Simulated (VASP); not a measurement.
# C (Fd-3m) in VASP: a series of runs

Runs on C. Level: r2SCAN. Tasks: single point.

Program: VASP 6.6.1. These are calculated values, not measurements. Logs are shortened: lines on timing, memory, paths and dates and some standing lists are left out, and cuts for length are marked.

## Step 1: The cell of the first run

The structure is cubic, space group Fd-3m (No. 227). The conventional cell has a = 3.560 Å, b = 3.560 Å, c = 3.560 Å, α = 90.00°, β = 90.00°, γ = 90.00°. Within 2.1 Å of C (site symmetry -43m) lie 4 C at 1.54 Å.

## Step 2: Single point, r2SCAN

POSCAR

```
C
1.0
    0.0000000000      1.7800099145      1.7800099145
    1.7800099145      0.0000000000      1.7800099145
    1.7800099145      1.7800099145      0.0000000000
C
2
Direct
    0.0000000000      0.0000000000      0.0000000000
    0.2500000000      0.2500000000      0.2500000000
```

INCAR.step1

```
PREC = Accurate
ENCUT = 520
ISMEAR = 0
SIGMA = 0.1
LREAL = False
LASPH = True
NELM = 100
NBANDS = 11
GGA = PE
ALGO = Normal
EDIFF = 1E-4
LWAVE = True
LCHARG = False
```

INCAR.step2

```
PREC = Accurate
ENCUT = 520
EDIFF = 1E-6
ISMEAR = 0
SIGMA = 0.1
LREAL = False
LASPH = True
NELM = 100
ALGO = Normal
ISIF = 2
LWAVE = False
LCHARG = False
METAGGA = R2SCAN
LMIXTAU = True
NBANDS = 11
ISTART = 1
```

KPOINTS

```
regular mesh
0
Gamma
  8 8 8
```

Potentials or basis: VASP PAW PBE potentials, release 64 (C).

Command:

```bash
$ cat potpaw_PBE.64/C/POTCAR > POTCAR
$ cp INCAR.step1 INCAR
$ mpirun -np 1 vasp_std > vasp.out
$ cp INCAR.step2 INCAR
$ mpirun -np 1 vasp_std > vasp.out
```

OUTCAR:

```text
PREC = Accurate
   ENCUT = 520
   EDIFF = 1E-6
   ISMEAR = 0
   LREAL = False
   LASPH = True
   NELM = 100
   ISIF = 2
   METAGGA = R2SCAN
   ISTART = 1

 ion  position               nearest neighbor table
   1  0.000  0.000  0.000-   2 1.54   2 1.54   2 1.54   2 1.54
   2  0.250  0.250  0.250-   1 1.54   1 1.54   1 1.54   1 1.54

  LATTYP: Found a face centered cubic cell.
 ALAT       =     3.5600198290

  Lattice vectors:

 A1 = (   0.0000000000,   1.7800099145,   1.7800099145)
 A2 = (   1.7800099145,   0.0000000000,   1.7800099145)
 A3 = (   1.7800099145,   1.7800099145,   0.0000000000)

Analysis of symmetry for initial positions (statically):
=====================================================================
 Subroutine PRICEL returns:
 Original cell was already a primitive cell.

 Routine SETGRP: Setting up the symmetry group for a
 face centered cubic supercell.

 Subroutine GETGRP returns: Found 48 space group operations
 (whereof 24 operations were pure point group operations)
 out of a pool of 48 trial point group operations.

The static configuration has the point symmetry T_d .
 The point group associated with its full space group is O_h .

Analysis of symmetry for dynamics (positions and initial velocities):
=====================================================================
 Subroutine PRICEL returns:
 Original cell was already a primitive cell.

 Routine SETGRP: Setting up the symmetry group for a
 face centered cubic supercell.

 Subroutine GETGRP returns: Found 48 space group operations
 (whereof 24 operations were pure point group operations)
 out of a pool of 48 trial point group operations.

The dynamic configuration has the point symmetry T_d .
 The point group associated with its full space group is O_h .

 Subroutine INISYM returns: Found 48 space group operations
 (whereof 24 operations are pure point group operations),
 and found     1 'primitive' translations

----------------------------------------------------------------------------------------

                                     Primitive cell

  volume of cell :      11.2797

  direct lattice vectors                    reciprocal lattice vectors
     0.000000000  1.780009914  1.780009914    -0.280897312  0.280897312  0.280897312
     1.780009914  0.000000000  1.780009914     0.280897312 -0.280897312  0.280897312
     1.780009914  1.780009914  0.000000000     0.280897312  0.280897312 -0.280897312

  length of vectors
     2.517314162  2.517314162  2.517314162     0.486528416  0.486528416  0.486528416

  position of ions in fractional coordinates (direct lattice)
     0.000000000  0.000000000  0.000000000
     0.250000000  0.250000000  0.250000000

  ion indices of the primitive-cell ions
   primitive index   ion index
                 1           1
                 2           2

----------------------------------------------------------------------------------------

 KPOINTS: regular mesh

Automatic generation of k-mesh.
 Grid dimensions read from file:
 generate k-points for:    8    8    8

 Generating k-lattice:

  Cartesian coordinates                     Fractional coordinates (reciprocal lattice)
    -0.035112164  0.035112164  0.035112164     0.125000000  0.000000000  0.000000000
     0.035112164 -0.035112164  0.035112164     0.000000000  0.125000000  0.000000000
     0.035112164  0.035112164 -0.035112164     0.000000000  0.000000000  0.125000000

  Length of vectors
     0.060816052  0.060816052  0.060816052

  Shift w.r.t. Gamma in fractional coordinates (k-lattice)
     0.000000000  0.000000000  0.000000000

 Subroutine IBZKPT returns following result:
 ===========================================

 Found     29 irreducible k-points:

 Following reciprocal coordinates:
            Coordinates               Weight
  0.000000  0.000000  0.000000      1.000000
  0.125000  0.000000  0.000000      8.000000
  0.250000  0.000000  0.000000      8.000000
  0.375000  0.000000  0.000000      8.000000
  0.500000  0.000000  0.000000      4.000000
  0.125000  0.125000  0.000000      6.000000
[... 16 lines left out ...]
  0.500000  0.250000  0.125000     48.000000
 -0.375000  0.250000  0.125000     24.000000
 [... further k-points ...]
   k-points           NKPTS =     29   k-points in BZ     NKDIM =     29   number of bands    NBANDS=     11
   number of dos      NEDOS =    301   number of ions     NIONS =      2
   total plane-waves  NPLWV =   8000
   dimension x,y,z NGX =    20 NGY =   20 NGZ =   20
   dimension x,y,z NGXF=    40 NGYF=   40 NGZF=   40
   ions per type =               2
   NGX,Y,Z   is equivalent  to a cutoff of  13.21, 13.21, 13.21 a.u.
   NGXF,Y,Z  is equivalent  to a cutoff of  26.42, 26.42, 26.42 a.u.
 SYSTEM =  unknown system
   PREC   = accura    normal or accurate (medium, high low for compatibility)
   ISTART =      1    job   : 0-new  1-cont  2-samecut
   ICHARG =      0    charge: 1-file 2-atom 10-const
   ISPIN  =      1    spin polarized calculation?
   LNONCOLLINEAR =      F non collinear calculations
   LSORBIT =      F    spin-orbit coupling
   LASPH  =      T    aspherical Exc in radial PAW
   ENCUT  =  520.0 eV  38.22 Ry    6.18 a.u.   4.68  4.68  4.68*2*pi/ulx,y,z
   NELM   =    100;   NELMIN=  2; NELMDL=  0     # of ELM steps
   EDIFF  = 0.1E-05   stopping-criterion for ELM
   LREAL  =      F    real-space projection
   EDIFFG = 0.1E-04   stopping-criterion for IOM
   NSW    =      0    number of steps for IOM
   IBRION =     -1    ionic relax: 0-MD 1-quasi-New 2-CG
   NFREE  =      0    steps in history (QN), initial steepest desc. (CG)
   ISIF   =      2    stress and relaxation
   ISYM   =      2    0-nonsym 1-usesym 2-fastsym
   POTIM  = 0.5000    time-step for ionic-motion
   TEBEG  =    0.0;   TEEND  =   0.0 temperature during run
   PSTRESS=    0.0 pullay stress
   NELECT =       8.0000    total number of electrons
   NUPDOWN=      -1.0000    fix difference up-down
   EMIN   =  10.00;   EMAX   =-10.00  energy-range for DOS
   EFERMI =   0.00;   METHOD = LEGACY
   ISMEAR =     0;   SIGMA  =   0.10  broadening in eV -4-tet -1-fermi 0-gaus
   EFERMI_NEDOS =   21; number of points for ismear=-14 and -15
   IALGO  =     38    algorithm
   IMIX   =      4    mixing-type and parameters
     AMIX     =   0.40;   BMIX     =  1.00
     AMIX_MAG =   1.60;   BMIX_MAG =  1.00
  volume/ion in A,a.u.               =       5.64        38.06
  Fermi-wavevector in a.u.,A,eV,Ry     =   1.459954  2.758912 29.000338  2.131465
  Thomas-Fermi vector in A             =   2.576460
   LORBIT       =      0    0 simple, 1 ext, 2 COOP (PROOUT), +10 PAW based schemes
   METAGGA = R2SCAN    functional components
   LHFCALC =     F    Hartree Fock is set to
   AEXX    =    0.0000 exact exchange contribution
   IVDW    =     0    specifies the selected vdW correction
   LEPSILON=     F    determine dielectric tensor
   LRPA    =     F    only Hartree local field effects (RPA)
 non-spin polarized calculation
 Gauss-broadening in eV      SIGMA  =   0.10
  energy-cutoff  :      520.00
  volume of cell :       11.28
 maximum number of plane-waves:       314
   NGX =  9   NGY =  9   NGZ =  9

 number of electron       7.9999999 magnetization

 Free energy of the ion-electron system (eV)
  ---------------------------------------------------
  ext. energy  EPLUGINS =         0.00000000
  ---------------------------------------------------
  free energy    TOTEN  =       -19.65631682 eV

  energy without entropy =      -19.65631682  energy(sigma->0) =      -19.65631682

 E-fermi :  10.3645     XC(G=0): -14.2888

 val. band max:        9.7956245661   @ k =   0.0000   0.0000   0.0000
 cond. band min:      14.1340362346   @ k =   0.3750   0.3750   0.0000
 fundamental gap:      4.3384116685
 Fermi energy:        10.3644726702

 k-point     1 :       0.0000    0.0000    0.0000
  band No.  band energies     occupation
      1     -12.9784      2.00000
      2       9.7956      2.00000
      3       9.7956      2.00000
      4       9.7956      2.00000
      5      15.6466      0.00000
      6      15.6466      0.00000
      7      15.6466      0.00000
      8      23.7496      0.00000
      9      30.2670      0.00000
     10      37.2462      0.00000
     11      37.2462      0.00000

 k-point     2 :       0.1250    0.0000    0.0000
  band No.  band energies     occupation
      1     -12.5251      2.00000
      2       7.2003      2.00000
      3       9.0946      2.00000
      4       9.0946      2.00000
      5      16.5697      0.00000
      6      16.5697      0.00000
      7      17.0298      0.00000
      8      24.1951      0.00000
      9      30.9679      0.00000
     10      34.2262      0.00000
     11      34.2262      0.00000

 k-point     3 :       0.2500    0.0000    0.0000
  band No.  band energies     occupation
      1     -11.1804      2.00000
      2       2.7629      2.00000
      3       7.9264      2.00000
      4       7.9264      2.00000
      5      18.0009      0.00000
      6      18.0009      0.00000
      7      18.3336      0.00000
      8      25.3209      0.00000
      9      31.7699      0.00000
     10      33.1346      0.00000
     11      33.1346      0.00000
[... 267 lines left out ...]
 k-point    23 :       0.5000    0.2500    0.1250
  band No.  band energies     occupation
      1      -7.8848      2.00000
      2      -0.6892      2.00000
      3       3.1061      2.00000
      4       5.4488      2.00000
      5      18.1989      0.00000
      6      19.9656      0.00000
      7      22.8727      0.00000
      8      23.9644      0.00000
      9      31.2302      0.00000
     10      33.3701      0.00000
     11      37.3545      0.00000

 k-point    24 :      -0.3750    0.2500    0.1250
  band No.  band energies     occupation
      1      -5.9258      2.00000
      2      -3.2804      2.00000
      3       3.0590      2.00000
      4       4.8143      2.00000
      5      18.5813      0.00000
      6      19.7172      0.00000
      7      23.6060      0.00000
      8      25.6119      0.00000
      9      29.1842      0.00000
     10      35.2245      0.00000
     11      37.4931      0.00000

 [... further k-points ...]

------------------------ aborting loop because EDIFF is reached ----------------------------------------

  FORCE on cell =-STRESS in cart. coord.  units (eV):
  Direction    XX          YY          ZZ          XY          YZ          ZX
  --------------------------------------------------------------------------------------
  -------------------------------------------------------------------------------------
  Total        0.0861661      0.0861661      0.0861661      0.0000000      0.0000000      0.0000000
  in kB       12.2391123     12.2391123     12.2391123      0.0000000      0.0000000      0.0000000
  external PRESSURE =      12.2391123 kB  Pullay stress =       0.0000000 kB

 VOLUME and BASIS-vectors are now :
 -----------------------------------------------------------------------------
  energy-cutoff  :      520.00
  volume of cell :       11.28
      direct lattice vectors                 reciprocal lattice vectors
     0.000000000  1.780009914  1.780009914    -0.280897312  0.280897312  0.280897312
     1.780009914  0.000000000  1.780009914     0.280897312 -0.280897312  0.280897312
     1.780009914  1.780009914  0.000000000     0.280897312  0.280897312 -0.280897312

 POSITION                                       TOTAL-FORCE (eV/Angst)
 -----------------------------------------------------------------------------------
      0.00000      0.00000      0.00000         0.000000      0.000000      0.000000
      0.89000      0.89000      0.89000        -0.000000     -0.000000     -0.000000
 -----------------------------------------------------------------------------------
    total drift:                                0.000000      0.000000      0.000000

  FREE ENERGIE OF THE ION-ELECTRON SYSTEM (eV)
  ---------------------------------------------------
  free  energy   TOTEN  =       -19.6563168228 eV

  energy  without entropy=      -19.6563168228  energy(sigma->0) =      -19.65631682
```

Run time: 12 s. Hardware: 1 thread of Intel Xeon 6975P-C, shared host; peak memory 0.12 GiB.

Results:

```
Free energy            : -19.6563 eV
Pressure               : 1.2 GPa
Band gap on the k mesh : 4.34 eV, indirect (least direct gap 5.85 eV)
```

Caveat: the PAW data sets were made with another functional, which shifts forces and pressure a little. r2SCAN opens gaps a little over a GGA but as a rule still falls short of measured ones.

## Step 3: Single point, r2SCAN

This run uses another cell than the first one, of 11.05 Å³/atom, 1.959 times its volume.

POSCAR

```
C
1.0
    0.0000000000      2.2271823685      2.2271823685
    2.2271823685      0.0000000000      2.2271823685
    2.2271823685      2.2271823685      0.0000000000
C
2
Direct
    0.0000000000      0.0000000000      0.0000000000
    0.2500000000      0.2500000000      0.2500000000
```

INCAR.step1 is that of step 2.

INCAR.step2 is that of step 2.

KPOINTS

```
Automatic mesh
0
Gamma
  8 8 8
```

Potentials or basis: VASP PAW PBE potentials, release 64 (C).

Command:

```bash
$ cat potpaw_PBE.64/C/POTCAR > POTCAR
$ cp INCAR.step1 INCAR
$ mpirun -np 1 vasp_std > vasp.out
$ cp INCAR.step2 INCAR
$ mpirun -np 1 vasp_std > vasp.out
```

Run time: 11 s. Hardware: 1 thread of Intel Xeon 6975P-C, shared host; peak memory 0.13 GiB.

The run converged. Its results:

- Free energy: -14.9955 eV
- Pressure: -76.7 GPa
- Band gap on the k mesh: 1.46 eV, direct

Levels at points of the mesh, in eV from the valence-band top:
| k point | band 1 | band 2 | band 3 | band 4 | band 5 | band 6 | band 7 | band 8 |
| --- | --- | --- | --- | --- | --- | --- | --- | --- |
| (0.00, 0.00, 0.00) | -15.46 | 0.00 | 0.00 | 0.00 | 1.46 | 4.04 | 4.04 | 4.04 |
| (0.50, 0.00, 0.00) | -12.47 | -8.68 | -1.56 | -1.56 | 1.90 | 5.97 | 5.97 | 9.57 |
| (0.50, 0.50, 0.00) | -10.12 | -10.12 | -3.41 | -3.41 | 3.22 | 3.22 | 9.49 | 9.49 |

Caveat: the PAW data sets were made with another functional, which shifts forces and pressure a little. r2SCAN opens gaps a little over a GGA but as a rule still falls short of measured ones.

## Step 4: Single point, r2SCAN

POSCAR

```
C
1.0
    0.0000000000      1.7800947488      1.7800947488
    1.7800947488      0.0000000000      1.7800947488
    1.7800947488      1.7800947488      0.0000000000
C
2
Direct
    0.0000000000      0.0000000000      0.0000000000
    0.2500000000      0.2500000000      0.2500000000
```

INCAR.step1

```
SYSTEM = C
PREC = Accurate
ENCUT = 520
ISMEAR = 0
SIGMA = 0.02
LREAL = .FALSE.
LASPH = .TRUE.
NELM = 60
NBANDS = 11
GGA = PE
ALGO = Normal
EDIFF = 1E-4
LWAVE = .TRUE.
LCHARG = .FALSE.
```

INCAR.step2

```
SYSTEM = C
PREC = Accurate
ENCUT = 520
EDIFF = 1E-6
ISMEAR = 0
SIGMA = 0.02
LREAL = .FALSE.
LASPH = .TRUE.
NELM = 60
ALGO = Normal
ISIF = 2
LWAVE = .FALSE.
LCHARG = .FALSE.
METAGGA = R2SCAN
LMIXTAU = .TRUE.
NBANDS = 11
ISTART = 1
```

KPOINTS

```
Automatic mesh
0
G
  12 12 12
  0 0 0
```

Command:

```bash
$ cat potpaw_PBE.64/C/POTCAR > POTCAR
$ cp INCAR.step1 INCAR
$ mpirun -np 1 vasp_std > vasp.out
$ cp INCAR.step2 INCAR
$ mpirun -np 1 vasp_std > vasp.out
```

Wall time 22 s (1 thread of Intel Xeon 6975P-C, shared host); peak memory 0.12 GiB.

Results (log left out):

```yaml
Free_energy: -19.6572 eV
Pressure: 1.2 GPa
Band_gap_on_the_k_mesh: 4.36 eV, indirect (least direct gap 5.85 eV)
```

Levels at points of the mesh, in eV from the valence-band top:
```tsv
k point	band 1	band 2	band 3	band 4	band 5	band 6	band 7	band 8
(0.00, 0.00, 0.00)	-22.77	0.00	0.00	0.00	5.85	5.85	5.85	13.95
(0.50, 0.00, 0.00)	-16.79	-14.11	-2.99	-2.99	8.90	8.90	9.21	16.75
(0.50, 0.50, 0.00)	-13.63	-13.63	-6.69	-6.69	5.01	5.01	17.96	17.96
```

Caveat: the PAW data sets were made with another functional, which shifts forces and pressure a little. r2SCAN opens gaps a little over a GGA but as a rule still falls short of measured ones.

## Step 5: Summary

```tsv
cell	k mesh	smearing	gap on the mesh (eV)	pressure (GPa)
a = 2.517 Å, angles 60.0°, 2 atoms	8 × 8 × 8	gaussian 0.1 eV	4.34	1.2
a = 3.150 Å, angles 60.0°, 2 atoms	8 × 8 × 8	gaussian 0.1 eV	1.46	-76.7
a = 2.517 Å, angles 60.0°, 2 atoms	12 × 12 × 12	gaussian 0.02 eV	4.36	1.2
```

Alike in all rows: task single point; level r2SCAN; potentials or basis VASP PAW PBE potentials, release 64 (C); no spin polarisation; cutoff (eV) 520.

Caveats: the PAW data sets were made with another functional, which shifts forces and pressure a little.

Total energies depend on the potentials used, so only differences within one code and one set of settings carry meaning.
